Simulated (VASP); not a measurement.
# Na4ICl3 (P4/mmm) in VASP: notebook, part 2 of 2

VASP 6.6.1. Earlier steps stand in the parts before.

### 3 Single point, PBE

This run uses another cell than the first one, of 26.69 Å³/atom.

INCAR reads:

```
PREC = Accurate
ENCUT = 500
EDIFF = 1E-6
ISMEAR = 0
SIGMA = 0.15
LREAL = F
LASPH = T
NELM = 120
ALGO = Normal
ISIF = 2
LWAVE = F
LCHARG = F
GGA = PE
NBANDS = 38
GGA_COMPAT = F
```

KPOINTS reads:

```
Automatic mesh
0
Gamma
  3 3 1
```

POSCAR reads:

```
Na4ICl3
1.0
    4.2485151937      0.0000000000      0.0000000000
    0.0000000000      4.2485151937      0.0000000000
    0.0000000000      0.0000000000     11.8312573356
Na I Cl
4 1 3
Direct
    0.0000000000      0.0000000000      0.2320789477
    0.5000000000      0.5000000000      0.0000000000
    0.0000000000      0.0000000000      0.7679210523
    0.5000000000      0.5000000000      0.5000000000
    0.0000000000      0.0000000000      0.5000000000
    0.5000000000      0.5000000000      0.2388990268
    0.0000000000      0.0000000000      0.0000000000
    0.5000000000      0.5000000000      0.7611009732
```

Potentials or basis: VASP PAW PBE potentials, release 64 (Na_pv, I, Cl).

Launch:

```bash
cat potpaw_PBE.64/Na_pv/POTCAR potpaw_PBE.64/I/POTCAR potpaw_PBE.64/Cl/POTCAR > POTCAR
mpirun -np 1 vasp_std > vasp.out
```

OUTCAR:

```text
PREC = Accurate
   ENCUT = 500
   EDIFF = 1E-6
   ISMEAR = 0
   LREAL = F
   LASPH = T
   NELM = 120
   ISIF = 2
   GGA = PE

 ion  position               nearest neighbor table
   1  0.000  0.000  0.232-   5 3.17
   2  0.500  0.500  0.000-
   3  0.000  0.000  0.768-   5 3.17
   4  0.500  0.500  0.500-   5 3.00   5 3.00   5 3.00   5 3.00
   5  0.000  0.000  0.500-   4 3.00   4 3.00   4 3.00   4 3.00   1 3.17   3 3.17
   6  0.500  0.500  0.239-
   7  0.000  0.000  0.000-
   8  0.500  0.500  0.761-

  LATTYP: Found a simple tetragonal cell.
 ALAT       =     4.2485151937
 C/A-ratio  =     2.7847981698

  Lattice vectors:

 A1 = (   4.2485151937,   0.0000000000,   0.0000000000)
 A2 = (   0.0000000000,   4.2485151937,   0.0000000000)
 A3 = (   0.0000000000,   0.0000000000,  11.8312573356)

Analysis of symmetry for initial positions (statically):
=====================================================================
 Subroutine PRICEL returns:
 Original cell was already a primitive cell.

 Routine SETGRP: Setting up the symmetry group for a
 simple tetragonal supercell.

 Subroutine GETGRP returns: Found 16 space group operations
 (whereof 16 operations were pure point group operations)
 out of a pool of 16 trial point group operations.

The static configuration has the point symmetry D_4h.

Analysis of symmetry for dynamics (positions and initial velocities):
=====================================================================
 Subroutine PRICEL returns:
 Original cell was already a primitive cell.

 Routine SETGRP: Setting up the symmetry group for a
 simple tetragonal supercell.

 Subroutine GETGRP returns: Found 16 space group operations
 (whereof 16 operations were pure point group operations)
 out of a pool of 16 trial point group operations.

The dynamic configuration has the point symmetry D_4h.

 Subroutine INISYM returns: Found 16 space group operations
 (whereof 16 operations are pure point group operations),
 and found     1 'primitive' translations

----------------------------------------------------------------------------------------

                                     Primitive cell

  volume of cell :     213.5528

  direct lattice vectors                    reciprocal lattice vectors
     4.248515194  0.000000000  0.000000000     0.235376350  0.000000000  0.000000000
     0.000000000  4.248515194  0.000000000     0.000000000  0.235376350  0.000000000
     0.000000000  0.000000000 11.831257336     0.000000000  0.000000000  0.084521870

  length of vectors
     4.248515194  4.248515194 11.831257336     0.235376350  0.235376350  0.084521870

  position of ions in fractional coordinates (direct lattice)
     0.000000000  0.000000000  0.232078948
     0.500000000  0.500000000  0.000000000
     0.000000000  0.000000000  0.767921052
     0.500000000  0.500000000  0.500000000
     0.000000000  0.000000000  0.500000000
     0.500000000  0.500000000  0.238899027
     0.000000000  0.000000000  0.000000000
[... 31 lines left out ...]
  Shift w.r.t. Gamma in fractional coordinates (k-lattice)
     0.000000000  0.000000000  0.000000000

 Subroutine IBZKPT returns following result:
 ===========================================

 Found      3 irreducible k-points:

 Following reciprocal coordinates:
            Coordinates               Weight
  0.000000  0.000000  0.000000      1.000000
  0.333333  0.000000  0.000000      4.000000
  0.333333  0.333333  0.000000      4.000000
   k-points           NKPTS =      3   k-points in BZ     NKDIM =      3   number of bands    NBANDS=     38
   number of dos      NEDOS =    301   number of ions     NIONS =      8
   total plane-waves  NPLWV =  92160
   dimension x,y,z NGX =    32 NGY =   32 NGZ =   90
   dimension x,y,z NGXF=    64 NGYF=   64 NGZF=  180
   ions per type =               4   1   3
   NGX,Y,Z   is equivalent  to a cutoff of  12.52, 12.52, 12.65 a.u.
   NGXF,Y,Z  is equivalent  to a cutoff of  25.04, 25.04, 25.29 a.u.
 SYSTEM =  unknown system
   PREC   = accura    normal or accurate (medium, high low for compatibility)
   ISTART =      0    job   : 0-new  1-cont  2-samecut
   ICHARG =      2    charge: 1-file 2-atom 10-const
   ISPIN  =      1    spin polarized calculation?
   LNONCOLLINEAR =      F non collinear calculations
   LSORBIT =      F    spin-orbit coupling
   LASPH  =      T    aspherical Exc in radial PAW
   ENCUT  =  500.0 eV  36.75 Ry    6.06 a.u.   7.75  7.75 21.57*2*pi/ulx,y,z
   NELM   =    120;   NELMIN=  2; NELMDL= -5     # of ELM steps
   EDIFF  = 0.1E-05   stopping-criterion for ELM
   LREAL  =      F    real-space projection
   EDIFFG = 0.1E-04   stopping-criterion for IOM
   NSW    =      0    number of steps for IOM
   IBRION =     -1    ionic relax: 0-MD 1-quasi-New 2-CG
   NFREE  =      0    steps in history (QN), initial steepest desc. (CG)
   ISIF   =      2    stress and relaxation
   ISYM   =      2    0-nonsym 1-usesym 2-fastsym
   POTIM  = 0.5000    time-step for ionic-motion
   TEBEG  =    0.0;   TEEND  =   0.0 temperature during run
   PSTRESS=    0.0 pullay stress
   NELECT =      56.0000    total number of electrons
   NUPDOWN=      -1.0000    fix difference up-down
   EMIN   =  10.00;   EMAX   =-10.00  energy-range for DOS
   EFERMI =   0.00;   METHOD = LEGACY
   ISMEAR =     0;   SIGMA  =   0.15  broadening in eV -4-tet -1-fermi 0-gaus
   EFERMI_NEDOS =   21; number of points for ismear=-14 and -15
   IALGO  =     38    algorithm
   IMIX   =      4    mixing-type and parameters
     AMIX     =   0.40;   BMIX     =  1.00
     AMIX_MAG =   1.60;   BMIX_MAG =  1.00
  volume/ion in A,a.u.               =      26.69       180.14
  Fermi-wavevector in a.u.,A,eV,Ry     =   1.047858  1.980164 14.939283  1.098006
  Thomas-Fermi vector in A             =   2.182756
   LORBIT       =      0    0 simple, 1 ext, 2 COOP (PROOUT), +10 PAW based schemes
   GGA     = PE    functional components
   LHFCALC =     F    Hartree Fock is set to
   AEXX    =    0.0000 exact exchange contribution
   IVDW    =     0    specifies the selected vdW correction
   LEPSILON=     F    determine dielectric tensor
   LRPA    =     F    only Hartree local field effects (RPA)
 non-spin polarized calculation
 Gauss-broadening in eV      SIGMA  =   0.15
  energy-cutoff  :      500.00
  volume of cell :      213.55
 maximum number of plane-waves:      5432
 NGX is ok and might be reduce to    32

 number of electron      55.9999965 magnetization

 Free energy of the ion-electron system (eV)
  ---------------------------------------------------
  ext. energy  EPLUGINS =         0.00000000
  ---------------------------------------------------
  free energy    TOTEN  =       -25.34762113 eV

  energy without entropy =      -25.34762113  energy(sigma->0) =      -25.34762113

 E-fermi :   0.6746     XC(G=0):  -7.7725

 val. band max:       -0.0613126205   @ k =   0.3333   0.0000   0.0000
 cond. band min:       3.8981915826   @ k =   0.0000   0.0000   0.0000
 fundamental gap:      3.9595042032
 Fermi energy:         0.6746293069

 k-point     1 :       0.0000    0.0000    0.0000
  band No.  band energies     occupation
      1     -22.0586      2.00000
      2     -22.0586      2.00000
      3     -22.0413      2.00000
      4     -21.9883      2.00000
      5     -21.9873      2.00000
      6     -21.9791      2.00000
[... 112 lines left out ...]
     37       8.1882      0.00000
     38       8.5796      0.00000

------------------------ aborting loop because EDIFF is reached ----------------------------------------

  FORCE on cell =-STRESS in cart. coord.  units (eV):
  Direction    XX          YY          ZZ          XY          YZ          ZX
  --------------------------------------------------------------------------------------
  -------------------------------------------------------------------------------------
  Total        0.0095862      0.0095862     -0.2897056      0.0000000      0.0000000      0.0000000
  in kB        0.0719205      0.0719205     -2.1735129      0.0000000      0.0000000      0.0000000
  external PRESSURE =      -0.6765573 kB  Pullay stress =       0.0000000 kB

 VOLUME and BASIS-vectors are now :
 -----------------------------------------------------------------------------
  energy-cutoff  :      500.00
  volume of cell :      213.55
      direct lattice vectors                 reciprocal lattice vectors
     4.248515194  0.000000000  0.000000000     0.235376350  0.000000000  0.000000000
     0.000000000  4.248515194  0.000000000     0.000000000  0.235376350  0.000000000
     0.000000000  0.000000000 11.831257336     0.000000000  0.000000000  0.084521870

 POSITION                                       TOTAL-FORCE (eV/Angst)
 -----------------------------------------------------------------------------------
      0.00000      0.00000      2.74579        -0.000000      0.000000     -0.004578
      2.12426      2.12426      0.00000        -0.000000      0.000000      0.000000
      0.00000      0.00000      9.08547        -0.000000      0.000000      0.004578
      2.12426      2.12426      5.91563        -0.000000      0.000000      0.000000
      0.00000      0.00000      5.91563        -0.000000      0.000000      0.000000
      2.12426      2.12426      2.82648        -0.000000     -0.000000     -0.010282
      0.00000      0.00000      0.00000        -0.000000      0.000000      0.000000
      2.12426      2.12426      9.00478         0.000000      0.000000      0.010282
 -----------------------------------------------------------------------------------
    total drift:                                0.000000     -0.000000     -0.000000

  FREE ENERGIE OF THE ION-ELECTRON SYSTEM (eV)
  ---------------------------------------------------
  free  energy   TOTEN  =       -25.3476211262 eV

  energy  without entropy=      -25.3476211262  energy(sigma->0) =      -25.34762113
```

Run time: 41 s. Hardware: 1 thread of Intel Xeon 8481C, shared host; peak memory 0.28 GiB.

What came out:

```yaml
Free_energy: -25.3476 eV
Pressure: -0.1 GPa
Largest_force: 0.010 eV/Å
Band_gap_on_the_k_mesh: 3.96 eV (least direct gap 4.02 eV)
```

Forces in eV/Å, atoms in the order of the input:
```
Na   0.000  0.000 -0.005
Na   0.000  0.000  0.000
Na   0.000  0.000  0.005
Na   0.000  0.000  0.000
I    0.000  0.000  0.000
Cl   0.000  0.000 -0.010
Cl   0.000  0.000  0.000
Cl   0.000  0.000  0.010
```

Caveat: the k points lie up to 0.53 Å⁻¹ apart; spin-orbit coupling is left out, which moves the levels of the heavy elements. A k mesh can miss the band edges.
